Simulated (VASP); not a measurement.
Write the native input for VASP 6.6.1 that does the following.

```
Task                   : relaxation of cell and atoms
Functional             : PBEsol
Potentials or basis    : VASP PAW PBE potentials, release 64 (Cs_sv, As)
Cutoff                 : 500 eV
k mesh                 : 5 × 5 × 5
Occupations            : fermi-dirac, width 0.0902 eV
Spin                   : no spin polarisation
Dipole correction      : no
Further INCAR settings : ALGO = Normal; EDIFF = 1e-07; IBRION = 2; EDIFFG = -0.01; NSW = 60; ISIF = 3
```

The structure of Cs2As lies in POSCAR:

```
Cs2As
1.0
    0.0000000000      3.7919770000      3.7919770000
    3.7919770000      0.0000000000      3.7919770000
    3.7919770000      3.7919770000      0.0000000000
Cs As
2 1
Direct
    0.2500000000      0.2500000000      0.2500000000
    0.7500000000      0.7500000000      0.7500000000
    0.0000000000      0.0000000000      0.0000000000
```

One way to write it, as run:

INCAR

```
SYSTEM = Cs2As
ALGO = Normal
EDIFF = 1E-7
EDIFFG = -0.01
ENCUT = 500
GGA = PS
GGA_COMPAT = .False.
IBRION = 2
ISIF = 3
ISMEAR = -1
LASPH = .True.
LCHARG = .False.
LREAL = .False.
LWAVE = .False.
NELM = 120
NELMIN = 4
NSW = 60
PREC = Accurate
SIGMA = 0.0902
```

KPOINTS

```
k-points
0
Gamma
  5 5 5
  0 0 0
```

Potentials or basis: VASP PAW PBE potentials, release 64 (Cs_sv, As).

Run with:

```sh
$ cat potpaw_PBE.64/Cs_sv/POTCAR potpaw_PBE.64/As/POTCAR > POTCAR
$ mpirun -np 1 vasp_std > vasp.out
```

Results of the run:

```yaml
Relaxed_volume: 50.25 Å³/atom
Relaxed_cell: a = 5.974 Å, b = 5.974 Å, c = 5.974 Å, α = 60.00°, β = 60.00°, γ = 60.00°
Space_group_after_relaxing_to_0.1_Å: Fm-3m (No. 225)
Energy_gained_by_relaxing: 228.8 meV/atom
Ionic_steps: 5
Pressure_after_relaxing: 0.0 GPa
Band_gap_on_the_k_mesh: zero (an odd number of electrons rules out a gap without spin polarisation)
```

Caveat: the volume moved by over 15 % at a fixed basis, so the end points are rough; the PAW data sets were made with another functional, which shifts forces and pressure a little; spin-orbit coupling is left out, which moves the levels of the heavy elements.

Run time: 79 s on 1 thread of Intel Xeon 8481C, with other jobs on the host, peak memory 0.25 GiB.
